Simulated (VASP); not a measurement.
# BeCdO2 (P4_2/mmc) in VASP: single point with PBE

Aim: the single point of BeCdO2 with PBE.

Everything below comes from runs of VASP 6.6.1. Logs are shortened: lines on timing, memory, paths and dates and some standing lists are left out, and cuts for length are marked.

## 1. The cell of the first run

Symmetry: P4_2/mmc, No. 131, tetragonal system. The conventional cell has a = 5.662 Å, b = 5.662 Å, c = 4.736 Å, α = 90.00°, β = 90.00°, γ = 90.00°. Be (site symmetry mmm) has 2 Be at 2.37 Å and 2 Cd at 2.83 Å within 3.1 Å. Cd (site symmetry mmm) has 2 O at 2.19 Å and 2 Be at 2.83 Å within 2.9 Å. O (site symmetry m2m) has 1 O at 1.28 Å within 1.7 Å.

The cell was generated, and may not be a known phase.

## 2. Single point, PBE

File INCAR:

```
SYSTEM = BeCdO2
PREC = Accurate ; ENCUT = 600
EDIFF = 1E-6 ; ISMEAR = 0
SIGMA = 0.15 ; LREAL = .False.
LASPH = .True. ; NELM = 120
ALGO = Normal ; ISIF = 2
LWAVE = .False. ; LCHARG = .False.
GGA = PE ; NBANDS = 36
GGA_COMPAT = .False.
```

File KPOINTS:

```
Automatic mesh
0
Gamma
  3 3 2
  0 0 0
```

File POSCAR:

```
BeCdO2
1.0
    5.6618810777      0.0000000000      0.0000000000
    0.0000000000      5.6618810777      0.0000000000
    0.0000000000      0.0000000000      4.7361603859
Be Cd O
2 2 4
Direct
    0.0000000000      0.0000000000      0.0000000000
    0.0000000000      0.0000000000      0.5000000000
    0.5000000000      0.0000000000      0.0000000000
    0.0000000000      0.5000000000      0.5000000000
    0.5000000000      0.6134731557      0.0000000000
    0.5000000000      0.3865268443      0.0000000000
    0.6134731557      0.5000000000      0.5000000000
    0.3865268443      0.5000000000      0.5000000000
```

Potentials or basis: VASP PAW PBE potentials, release 64 (Be, Cd, O).

Command:

```bash
> cat potpaw_PBE.64/Be/POTCAR potpaw_PBE.64/Cd/POTCAR potpaw_PBE.64/O/POTCAR > POTCAR
> mpirun -np 1 vasp_std > vasp.out
```

OUTCAR:

```text
SYSTEM = BeCdO2
   PREC = Accurate
   ENCUT = 600
   EDIFF = 1E-6
   ISMEAR = 0
   LREAL = .False.
   LASPH = .True.
   NELM = 120
   ISIF = 2
   GGA = PE

 ion  position               nearest neighbor table
   1  0.000  0.000  0.000-   2 2.37   2 2.37   3 2.83   3 2.83
   2  0.000  0.000  0.500-   1 2.37   1 2.37   4 2.83   4 2.83
   3  0.500  0.000  0.000-   5 2.19   6 2.19   1 2.83   1 2.83
   4  0.000  0.500  0.500-   7 2.19   8 2.19   2 2.83   2 2.83
   5  0.500  0.613  0.000-   6 1.28   3 2.19
   6  0.500  0.387  0.000-   5 1.28   3 2.19
   7  0.613  0.500  0.500-   8 1.28   4 2.19
   8  0.387  0.500  0.500-   7 1.28   4 2.19

  LATTYP: Found a simple tetragonal cell.
 ALAT       =     5.6618810777
 C/A-ratio  =     0.8364994462

  Lattice vectors:

 A1 = (   5.6618810777,   0.0000000000,   0.0000000000)
 A2 = (   0.0000000000,   5.6618810777,   0.0000000000)
 A3 = (   0.0000000000,   0.0000000000,   4.7361603859)

Analysis of symmetry for initial positions (statically):
=====================================================================
 Subroutine PRICEL returns:
 Original cell was already a primitive cell.

 Routine SETGRP: Setting up the symmetry group for a
 simple tetragonal supercell.

 Subroutine GETGRP returns: Found 16 space group operations
 (whereof  8 operations were pure point group operations)
 out of a pool of 16 trial point group operations.

The static configuration has the point symmetry D_2h.
 The point group associated with its full space group is D_4h.

Analysis of symmetry for dynamics (positions and initial velocities):
=====================================================================
 Subroutine PRICEL returns:
 Original cell was already a primitive cell.

 Routine SETGRP: Setting up the symmetry group for a
 simple tetragonal supercell.

 Subroutine GETGRP returns: Found 16 space group operations
 (whereof  8 operations were pure point group operations)
 out of a pool of 16 trial point group operations.

The dynamic configuration has the point symmetry D_2h.
 The point group associated with its full space group is D_4h.

 Subroutine INISYM returns: Found 16 space group operations
 (whereof  8 operations are pure point group operations),
 and found     1 'primitive' translations

----------------------------------------------------------------------------------------

                                     Primitive cell

  volume of cell :     151.8266

  direct lattice vectors                    reciprocal lattice vectors
     5.661881078  0.000000000  0.000000000     0.176619746  0.000000000  0.000000000
     0.000000000  5.661881078  0.000000000     0.000000000  0.176619746  0.000000000
     0.000000000  0.000000000  4.736160386     0.000000000  0.000000000  0.211141498

  length of vectors
     5.661881078  5.661881078  4.736160386     0.176619746  0.176619746  0.211141498

  position of ions in fractional coordinates (direct lattice)
     0.000000000  0.000000000  0.000000000
     0.000000000  0.000000000  0.500000000
     0.500000000  0.000000000  0.000000000
     0.000000000  0.500000000  0.500000000
     0.500000000  0.613473156  0.000000000
     0.500000000  0.386526844  0.000000000
     0.613473156  0.500000000  0.500000000
     0.386526844  0.500000000  0.500000000

  ion indices of the primitive-cell ions
   primitive index   ion index
                 1           1
                 2           2
                 3           3
                 4           4
                 5           5
                 6           6
                 7           7
                 8           8

----------------------------------------------------------------------------------------

 KPOINTS: Automatic mesh

Automatic generation of k-mesh.
 Grid dimensions read from file:
 generate k-points for:    3    3    2

 Generating k-lattice:

  Cartesian coordinates                     Fractional coordinates (reciprocal lattice)
     0.058873249  0.000000000  0.000000000     0.333333333  0.000000000  0.000000000
     0.000000000  0.058873249  0.000000000     0.000000000  0.333333333  0.000000000
     0.000000000  0.000000000  0.105570749     0.000000000  0.000000000  0.500000000

  Length of vectors
     0.058873249  0.058873249  0.105570749

  Shift w.r.t. Gamma in fractional coordinates (k-lattice)
     0.000000000  0.000000000  0.000000000

 Subroutine IBZKPT returns following result:
 ===========================================

 Found      6 irreducible k-points:

 Following reciprocal coordinates:
            Coordinates               Weight
  0.000000  0.000000  0.000000      1.000000
  0.333333  0.000000  0.000000      4.000000
  0.333333  0.333333  0.000000      4.000000
  0.000000  0.000000  0.500000      1.000000
  0.333333  0.000000  0.500000      4.000000
  0.333333  0.333333  0.500000      4.000000
   k-points           NKPTS =      6   k-points in BZ     NKDIM =      6   number of bands    NBANDS=     36
   number of dos      NEDOS =    301   number of ions     NIONS =      8
   total plane-waves  NPLWV =  92160
   dimension x,y,z NGX =    48 NGY =   48 NGZ =   40
   dimension x,y,z NGXF=    96 NGYF=   96 NGZF=   80
   ions per type =               2   2   4
   NGX,Y,Z   is equivalent  to a cutoff of  14.09, 14.09, 14.04 a.u.
   NGXF,Y,Z  is equivalent  to a cutoff of  28.19, 28.19, 28.08 a.u.
 SYSTEM =  BeCdO2
   PREC   = accura    normal or accurate (medium, high low for compatibility)
   ISTART =      0    job   : 0-new  1-cont  2-samecut
   ICHARG =      2    charge: 1-file 2-atom 10-const
   ISPIN  =      1    spin polarized calculation?
   LNONCOLLINEAR =      F non collinear calculations
   LSORBIT =      F    spin-orbit coupling
   LASPH  =      T    aspherical Exc in radial PAW
   ENCUT  =  600.0 eV  44.10 Ry    6.64 a.u.  11.31 11.31  9.46*2*pi/ulx,y,z
   NELM   =    120;   NELMIN=  2; NELMDL= -5     # of ELM steps
   EDIFF  = 0.1E-05   stopping-criterion for ELM
   LREAL  =      F    real-space projection
   EDIFFG = 0.1E-04   stopping-criterion for IOM
   NSW    =      0    number of steps for IOM
   IBRION =     -1    ionic relax: 0-MD 1-quasi-New 2-CG
   NFREE  =      0    steps in history (QN), initial steepest desc. (CG)
   ISIF   =      2    stress and relaxation
   ISYM   =      2    0-nonsym 1-usesym 2-fastsym
   POTIM  = 0.5000    time-step for ionic-motion
   TEBEG  =    0.0;   TEEND  =   0.0 temperature during run
   PSTRESS=    0.0 pullay stress
   NELECT =      52.0000    total number of electrons
   NUPDOWN=      -1.0000    fix difference up-down
   EMIN   =  10.00;   EMAX   =-10.00  energy-range for DOS
   EFERMI =   0.00;   METHOD = LEGACY
   ISMEAR =     0;   SIGMA  =   0.15  broadening in eV -4-tet -1-fermi 0-gaus
   EFERMI_NEDOS =   21; number of points for ismear=-14 and -15
   IALGO  =     38    algorithm
   IMIX   =      4    mixing-type and parameters
     AMIX     =   0.40;   BMIX     =  1.00
     AMIX_MAG =   1.60;   BMIX_MAG =  1.00
  volume/ion in A,a.u.               =      18.98       128.07
  Fermi-wavevector in a.u.,A,eV,Ry     =   1.145407  2.164506 17.850274  1.311958
  Thomas-Fermi vector in A             =   2.282096
   LORBIT       =      0    0 simple, 1 ext, 2 COOP (PROOUT), +10 PAW based schemes
   GGA     = PE    functional components
   LHFCALC =     F    Hartree Fock is set to
   AEXX    =    0.0000 exact exchange contribution
   IVDW    =     0    specifies the selected vdW correction
   LEPSILON=     F    determine dielectric tensor
   LRPA    =     F    only Hartree local field effects (RPA)
 non-spin polarized calculation
 Gauss-broadening in eV      SIGMA  =   0.15
  energy-cutoff  :      600.00
  volume of cell :      151.83
 maximum number of plane-waves:      5086
 NGX is ok and might be reduce to    48

 number of electron      52.0000036 magnetization

 Free energy of the ion-electron system (eV)
  ---------------------------------------------------
  ext. energy  EPLUGINS =         0.00000000
  ---------------------------------------------------
  free energy    TOTEN  =       -22.03862582 eV

  energy without entropy =      -21.87447202  energy(sigma->0) =      -21.95654892

 E-fermi :   0.3900     XC(G=0):  -8.5085

 val. band max:        0.3738812934   @ k =   0.3333   0.3333   0.0000
 cond. band min:       0.3956948046   @ k =   0.3333   0.3333   0.5000
 fundamental gap:      0.0218135112
 Fermi energy:         0.3900499656

 k-point     1 :       0.0000    0.0000    0.0000
  band No.  band energies     occupation
      1     -24.4757      2.00000
      2     -23.6410      2.00000
      3     -14.2452      2.00000
      4     -14.2452      2.00000
      5      -9.4055      2.00000
      6      -9.3106      2.00000
[... 28 lines left out ...]
     35       6.4939      0.00000
     36       6.5393      0.00000

 k-point     2 :       0.3333    0.0000    0.0000
  band No.  band energies     occupation
      1     -24.4700      2.00000
      2     -23.6353      2.00000
      3     -14.5069      2.00000
      4     -14.2447      2.00000
      5      -9.3595      2.00000
      6      -8.2871      2.00000
[... 28 lines left out ...]
     35       5.8823      0.00000
     36       6.8416      0.00000

 k-point     3 :       0.3333    0.3333    0.0000
  band No.  band energies     occupation
      1     -24.4642      2.00000
      2     -23.6298      2.00000
      3     -14.5065      2.00000
      4     -14.5063      2.00000
      5      -8.3430      2.00000
      6      -8.2337      2.00000
[... 28 lines left out ...]
     35       5.8280      0.00000
     36       6.1055      0.00000

 k-point     4 :       0.0000    0.0000    0.5000
  band No.  band energies     occupation
      1     -24.0795      2.00000
      2     -24.0795      2.00000
      3     -14.2316      2.00000
      4     -14.2316      2.00000
      5      -9.3615      2.00000
      6      -9.3615      2.00000
[... 28 lines left out ...]
     35       6.5109      0.00000
     36       6.5109      0.00000

 k-point     5 :       0.3333    0.0000    0.5000
  band No.  band energies     occupation
      1     -24.0795      2.00000
      2     -24.0684      2.00000
      3     -14.4940      2.00000
      4     -14.2311      2.00000
      5      -9.3619      2.00000
      6      -8.2928      2.00000
[... 28 lines left out ...]
     35       6.0289      0.00000
     36       8.0191      0.00000

 k-point     6 :       0.3333    0.3333    0.5000
  band No.  band energies     occupation
      1     -24.0684      2.00000
      2     -24.0684      2.00000
      3     -14.4933      2.00000
      4     -14.4933      2.00000
      5      -8.2968      2.00000
      6      -8.2968      2.00000
[... 28 lines left out ...]
     35       7.3648      0.00000
     36       7.3648      0.00000

------------------------ aborting loop because EDIFF is reached ----------------------------------------

  FORCE on cell =-STRESS in cart. coord.  units (eV):
  Direction    XX          YY          ZZ          XY          YZ          ZX
  --------------------------------------------------------------------------------------
  -------------------------------------------------------------------------------------
  Total        1.2550231      1.2550231     -0.1412581     -0.0000000      0.0000000      0.0000000
  in kB       13.2438549     13.2438549     -1.4906516     -0.0000000      0.0000000      0.0000000
  external PRESSURE =       8.3323528 kB  Pullay stress =       0.0000000 kB

 VOLUME and BASIS-vectors are now :
 -----------------------------------------------------------------------------
  energy-cutoff  :      600.00
  volume of cell :      151.83
      direct lattice vectors                 reciprocal lattice vectors
     5.661881078  0.000000000  0.000000000     0.176619746  0.000000000  0.000000000
     0.000000000  5.661881078  0.000000000     0.000000000  0.176619746  0.000000000
     0.000000000  0.000000000  4.736160386     0.000000000  0.000000000  0.211141498

 POSITION                                       TOTAL-FORCE (eV/Angst)
 -----------------------------------------------------------------------------------
      0.00000      0.00000      0.00000        -0.000000      0.000000      0.000000
      0.00000      0.00000      2.36808        -0.000000      0.000000      0.000000
      2.83094      0.00000      0.00000        -0.000000      0.000000      0.000000
      0.00000      2.83094      2.36808        -0.000000      0.000000      0.000000
      2.83094      3.47341      0.00000        -0.000000      0.510118     -0.000000
      2.83094      2.18847      0.00000        -0.000000     -0.510118      0.000000
      3.47341      2.83094      2.36808         0.510118      0.000000      0.000000
      2.18847      2.83094      2.36808        -0.510118      0.000000     -0.000000
 -----------------------------------------------------------------------------------
    total drift:                                0.000000      0.000000      0.000000

  FREE ENERGIE OF THE ION-ELECTRON SYSTEM (eV)
  ---------------------------------------------------
  free  energy   TOTEN  =       -22.0386258156 eV

  energy  without entropy=      -21.8744720158  energy(sigma->0) =      -21.95654892
```

Wall time 67 s (1 thread of Intel Xeon 8481C, shared host); peak memory 0.3 GiB.

Results:

```
Free energy            : -22.0386 eV
Pressure               : 0.8 GPa
Largest force          : 0.510 eV/Å
Band gap on the k mesh : zero (bands 26 and 27 overlap by 0.21 eV)
```

Forces in eV/Å, atoms in the order of the input:
```
Be   0.000  0.000  0.000
Be   0.000  0.000  0.000
Cd   0.000  0.000  0.000
Cd   0.000  0.000  0.000
O    0.000  0.510  0.000
O    0.000 -0.510  0.000
O    0.510  0.000  0.000
O   -0.510  0.000  0.000
```

Levels at points of the mesh, in eV from the Fermi level:
| k point | band 23 | band 24 | band 25 | band 26 | band 27 | band 28 |
| --- | --- | --- | --- | --- | --- | --- |
| (0.00, 0.00, 0.00) | -0.35 | -0.12 | -0.12 | -0.10 | -0.10 | 0.27 |
| (0.00, 0.00, 0.50) | -0.17 | -0.17 | 0.11 | 0.11 | 0.93 | 0.93 |

Caveat: the k points lie up to 0.66 Å⁻¹ apart; semilocal functionals underestimate gaps, and a narrow one can read as zero.

The gap in the log of VASP goes by the Fermi energy; the results here count the filled bands.